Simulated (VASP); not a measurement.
# WS2 (P6_3/mmc) in VASP: notebook, part 2 of 2

VASP 6.6.1.

### 4 Relaxation of cell and atoms, PBE+D3(BJ)

This run uses another cell than the first one, of 18.24 Å³/atom, 1.047 times its volume.

File INCAR:

```
SYSTEM = WS2
  ALGO = Normal
  EDIFF = 1E-6
  EDIFFG = -0.005
  ENCUT = 600
  GGA = PE
  IBRION = 2
  ISIF = 3
  ISMEAR = 0
  IVDW = 12
  LASPH = .TRUE.
  LCHARG = .FALSE.
  LREAL = .FALSE.
  LWAVE = .FALSE.
  NELM = 100
  NSW = 100
  PREC = Accurate
  SIGMA = 0.02
```

File KPOINTS:

```
k-points
0
G
  12 12 4
  0 0 0
```

File POSCAR:

```
WS2
1.0
    3.1913781500      0.0000000000      0.0000000000
   -1.5956890800      2.7638145500      0.0000000000
    0.0000000000      0.0000000000     12.4110269300
W S
2 4
Direct
    0.3333333300      0.6666666700      0.2500000000
    0.6666666700      0.3333333300      0.7500000000
    0.3333333300      0.6666666700      0.6230000000
    0.6666666700      0.3333333300      0.1230000000
    0.3333333300      0.6666666700      0.8770000000
    0.6666666700      0.3333333300      0.3770000000
```

Potentials or basis: VASP PAW PBE potentials, release 64 (W_sv, S).

Started as:

```bash
cat potpaw_PBE.64/W_sv/POTCAR potpaw_PBE.64/S/POTCAR > POTCAR
mpirun -np 1 vasp_std > vasp.out
```

OUTCAR:

```text
SYSTEM = WS2
   EDIFF = 1E-6
   EDIFFG = -0.005
   ENCUT = 600
   GGA = PE
   IBRION = 2
   ISIF = 3
   ISMEAR = 0
   IVDW = 12
   LASPH = .TRUE.
   LREAL = .FALSE.
   NELM = 100
   NSW = 100
   PREC = Accurate
 IVDW          = 12

 ion  position               nearest neighbor table
   1  0.333  0.667  0.250-   4 2.42   6 2.42   4 2.42   6 2.42   4 2.42   6 2.42
   2  0.667  0.333  0.750-   3 2.42   5 2.42   3 2.42   5 2.42   3 2.42   5 2.42
   3  0.333  0.667  0.623-   2 2.42   2 2.42   2 2.42
   4  0.667  0.333  0.123-   1 2.42   1 2.42   1 2.42
   5  0.333  0.667  0.877-   2 2.42   2 2.42   2 2.42
   6  0.667  0.333  0.377-   1 2.42   1 2.42   1 2.42

  LATTYP: Found a hexagonal cell.
 ALAT       =     3.1913781500
 C/A-ratio  =     3.8889239528

  Lattice vectors:

 A1 = (   3.1913781500,   0.0000000000,   0.0000000000)
 A2 = (  -1.5956890800,   2.7638145500,   0.0000000000)
 A3 = (   0.0000000000,   0.0000000000,  12.4110269300)

Analysis of symmetry for initial positions (statically):
=====================================================================
 Subroutine PRICEL returns:
 Original cell was already a primitive cell.

 Routine SETGRP: Setting up the symmetry group for a
 hexagonal supercell.

 Subroutine GETGRP returns: Found 24 space group operations
 (whereof 12 operations were pure point group operations)
 out of a pool of 24 trial point group operations.

The static configuration has the point symmetry D_3d.
 The point group associated with its full space group is D_6h.
[... 170 lines left out ...]
  free energy    TOTEN  =       -47.27030708 eV

  energy without entropy =      -47.27030708  energy(sigma->0) =      -47.27030708

------------------------ aborting loop because EDIFF is reached ----------------------------------------

 Edisp (eV)   -2.48751

 E8    (eV) :    -1.0448
[... 117 lines left out ...]
  FREE ENERGIE OF THE ION-ELECTRON SYSTEM (eV)
  ---------------------------------------------------
  free  energy   TOTEN  =       -49.7898310545 eV

  energy  without entropy=      -49.7898310545  energy(sigma->0) =      -49.78983105

[... ionic steps 4 to 19 ...]

--------------------------------------- Ionic step       20  -------------------------------------------

 number of electron      51.9999999 magnetization

------------------------ aborting loop because EDIFF is reached ----------------------------------------
[... 83 lines left out ...]
--------------------------------------- Ionic step       22  -------------------------------------------

 number of electron      51.9999999 magnetization

 Free energy of the ion-electron system (eV)
  ---------------------------------------------------
  ext. energy  EPLUGINS =         0.00000000
  ---------------------------------------------------
  free energy    TOTEN  =       -47.19066353 eV

  energy without entropy =      -47.19066353  energy(sigma->0) =      -47.19066353

 E-fermi :   7.8265     XC(G=0): -11.0804

 val. band max:        7.7341650568   @ k =   0.0000   0.0000   0.0000
 cond. band min:       8.6396059762   @ k =   0.1667   0.1667   0.0000
 fundamental gap:      0.9054409195
 Fermi energy:         7.8265036405

 k-point     1 :       0.0000    0.0000    0.0000
  band No.  band energies     occupation
      1     -66.9151      2.00000
      2     -66.9151      2.00000
      3     -31.1728      2.00000
      4     -31.1728      2.00000
      5     -30.9945      2.00000
      6     -30.9945      2.00000
[... 805 lines left out ...]
     30       9.9800      0.00000
     31      10.6688      0.00000

 [... further k-points ...]

------------------------ aborting loop because EDIFF is reached ----------------------------------------

 Edisp (eV)   -2.61156

 E8    (eV) :    -1.0975
[... 29 lines left out ...]
  FREE ENERGIE OF THE ION-ELECTRON SYSTEM (eV)
  ---------------------------------------------------
  free  energy   TOTEN  =       -49.8022268938 eV

  energy  without entropy=      -49.8022268938  energy(sigma->0) =      -49.80222689

 reached required accuracy - stopping structural energy minimisation
```

OSZICAR:

```text
N       E                     dE             d eps       ncg     rms          rms(c)
DAV:   1     0.555867785310E+03    0.55587E+03   -0.31031E+04  3854   0.186E+03
[... 191 lines left out ...]
  21 F= -.49802229E+02 E0= -.49802229E+02  d E =-.677530E-04
       N       E                     dE             d eps       ncg     rms          rms(c)
DAV:   1    -0.471907224066E+02    0.10295E-02   -0.21613E-03  3872   0.352E-01    0.721E-02
DAV:   2    -0.471906735708E+02    0.48836E-04   -0.27264E-04  4031   0.113E-01    0.340E-02
DAV:   3    -0.471906650334E+02    0.85374E-05   -0.21291E-05  3936   0.233E-02    0.118E-02
DAV:   4    -0.471906629923E+02    0.20411E-05   -0.63322E-06  3330   0.147E-02    0.101E-02
DAV:   5    -0.471906635256E+02   -0.53326E-06   -0.64838E-07  1900   0.655E-03
  22 F= -.49802227E+02 E0= -.49802227E+02  d E =-.654054E-04
```

CONTCAR:

```text
WS2
   1.00000000000000
     3.1539463031977832    0.0000000000677242   -0.0000000000000000
    -1.5769731564815961    2.7313976197594290    0.0000000000000000
     0.0000000000000000    0.0000000000000000   12.1385239600223507
  W               S
     2     4
Direct
     0.3333333300000021    0.6666666699999979    0.2500000000000000
     0.6666666699999979    0.3333333300000021    0.7500000000000000
     0.3333333300000021    0.6666666699999979    0.6202499805419489
     0.6666666699999979    0.3333333300000021    0.1202499805419488
     0.3333333300000021    0.6666666699999979    0.8797500194580511
     0.6666666699999979    0.3333333300000021    0.3797500194580513

  0.00000000E+00  0.00000000E+00  0.00000000E+00
  0.00000000E+00  0.00000000E+00  0.00000000E+00
  0.00000000E+00  0.00000000E+00  0.00000000E+00
  0.00000000E+00  0.00000000E+00  0.00000000E+00
  0.00000000E+00  0.00000000E+00  0.00000000E+00
  0.00000000E+00  0.00000000E+00  0.00000000E+00
```

Run time: 29 min. Hardware: 1 thread of AMD EPYC 9R45 (Zen 5), shared host; peak memory 0.4 GiB.

What came out:

```
Free energy                            : -49.8022 eV
Relaxed volume                         : 17.43 Å³/atom
Relaxed cell                           : a = 3.154 Å, b = 3.154 Å, c = 12.139 Å, α = 90.00°, β = 90.00°, γ = 120.00°
Space group after relaxing (to 0.05 Å) : P6_3/mmc (No. 194)
Energy gained by relaxing              : 7.4 meV/atom
Ionic steps                            : 22
Pressure after relaxing                : 0.0 GPa
Largest force after relaxing           : 0.004 eV/Å
Band gap on the k mesh                 : 0.91 eV, indirect (least direct gap 1.83 eV)
Dispersion energy per atom             : -0.435 eV
```

Forces in eV/Å, atoms in the order of the input:
```
W    0.000  0.000  0.000
W    0.000  0.000  0.000
S    0.000  0.000  0.004
S    0.000  0.000  0.004
S    0.000  0.000 -0.004
S    0.000  0.000 -0.004
```

Step by step:
```tsv
step	energy change (eV)	largest force (eV/Å)	pressure (GPa)	volume (Å³)
1	0.0000	0.2284	-3.92	109.47
2	0.0993	1.1482	8.58	102.54
3	-0.0320	0.1963	-0.18	107.11
4	-0.0375	0.0504	-0.15	106.52
5	-0.0375	0.0478	-0.16	106.51
6	-0.0389	0.0629	0.04	106.19
7	-0.0413	0.1040	0.58	105.31
8	-0.0387	0.1858	1.75	103.56
9	-0.0415	0.1274	0.88	104.87
10	-0.0419	0.1184	0.83	104.84
11	-0.0429	0.0914	0.67	104.75
12	-0.0441	0.0371	0.36	104.57
13	-0.0436	0.0696	-0.26	104.21
14	-0.0443	0.0007	0.13	104.44
15	-0.0443	0.0033	0.10	104.43
16	-0.0443	0.0134	0.06	104.40
17	-0.0443	0.0059	0.10	104.42
18	-0.0444	0.0054	0.09	104.45
19	-0.0444	0.0042	0.04	104.53
20	-0.0444	0.0019	-0.07	104.69
21	-0.0444	0.0031	-0.05	104.61
22	-0.0444	0.0036	-0.01	104.57
```

Final structure:
```
W S
1.0
     3.15395    0.00000    0.00000
    -1.57697    2.73140    0.00000
     0.00000    0.00000   12.13852
W S
2 4
Cartesian
  0.0000 1.8209 3.0346
  1.5770 0.9105 9.1039
  0.0000 1.8209 7.5289
  1.5770 0.9105 1.4597
  0.0000 1.8209 10.6789
  1.5770 0.9105 4.6096
```

Caveat: spin-orbit coupling is left out, which moves the levels of the heavy elements. A k mesh can miss the band edges.

### 5 Single point, PBE+D3(BJ)

This run uses another cell than the first one, of 18.24 Å³/atom, 1.047 times its volume.

File INCAR:

```
ALGO = Normal ; EDIFF = 1E-6
ENCUT = 520 ; GGA = PE
ISIF = 2 ; ISMEAR = 0
IVDW = 12 ; LASPH = T
LCHARG = F ; LREAL = F
LWAVE = F ; NBANDS = 35
NELM = 100 ; PREC = Accurate
SIGMA = 0.1
```

File KPOINTS:

```
k-points
0
Gamma
  6 6 2
```

POSCAR is that of step 4.

Started as:

```bash
cat potpaw_PBE.64/W_sv/POTCAR potpaw_PBE.64/S/POTCAR > POTCAR
mpirun -np 1 vasp_std > vasp.out
```

It took 37 s on 1 thread of AMD EPYC 9R45 (Zen 5), shared host; peak memory 0.21 GiB.

It converged, with:

```yaml
Free_energy: -49.7525 eV
Pressure: -3.9 GPa
Largest_force: 0.223 eV/Å
Band_gap_on_the_k_mesh: 1.01 eV, indirect (least direct gap 1.73 eV)
Dispersion_energy_per_atom: -0.415 eV
```

Forces in eV/Å, atoms in the order of the input:
```
W    0.000  0.000  0.000
W    0.000  0.000  0.000
S    0.000  0.000  0.223
S    0.000  0.000  0.223
S    0.000  0.000 -0.223
S    0.000  0.000 -0.223
```

Stress tensor (GPa, compression positive):
```
-4.29  0.00  0.00
 0.00 -4.29  0.00
 0.00  0.00 -3.28
```

Levels at points of the mesh, in eV from the valence-band top:
```
           k point  band 23  band 24  band 25  band 26  band 27  band 28  band 29  band 30
(0.00, 0.00, 0.00)    -2.19    -1.49    -1.10     0.00     2.22     2.22     2.23     2.23
(0.50, 0.00, 0.00)    -2.00    -1.81    -1.66    -1.48     2.19     2.23     2.52     2.75
(0.00, 0.00, 0.50)    -2.22    -2.22    -0.29    -0.29     2.22     2.22     2.22     2.22
(0.50, 0.00, 0.50)    -1.90    -1.90    -1.55    -1.55     2.21     2.21     2.66     2.66
```

Caveat: spin-orbit coupling is left out, which moves the levels of the heavy elements.

### 6 The runs side by side

| task | level | cell | k mesh | cutoff (eV) | smearing | gap on the mesh (eV) | pressure (GPa) | largest force (eV/Å) |
| --- | --- | --- | --- | --- | --- | --- | --- | --- |
| single point | r2SCAN | a = 3.154, b = 3.154, c = 12.141 Å, angles 90.0, 90.0, 120.0°, 6 atoms | 12 × 12 × 4 | 520 | gaussian 0.02 eV | 1.01 | 2.4 | 0.26 |
| single point | PBE+D3(BJ) | a = 3.154, b = 3.154, c = 12.141 Å, angles 90.0, 90.0, 120.0°, 6 atoms | 12 × 12 × 4 | 520 | gaussian 0.02 eV | 0.91 | 0.0 | - |
| relaxation of cell and atoms | PBE+D3(BJ) | relaxed from a = 3.191, b = 3.191, c = 12.411 Å, angles 90.0, 90.0, 120.0°, 6 atoms | 12 × 12 × 4 | 600 | gaussian 0.02 eV | 0.91 | 0.0 | - |
| single point | PBE+D3(BJ) | a = 3.191, b = 3.191, c = 12.411 Å, angles 90.0, 90.0, 120.0°, 6 atoms | 6 × 6 × 2 | 520 | gaussian 0.1 eV | 1.01 | -3.9 | 0.22 |

Alike in all rows: potentials or basis VASP PAW PBE potentials, release 64 (W_sv, S); no spin polarisation.

Caveats: spin-orbit coupling is left out, which moves the levels of the heavy elements; the PAW data sets were made with another functional, which shifts forces and pressure a little (some runs).

Absolute energies hang on the potentials; compare differences alone.
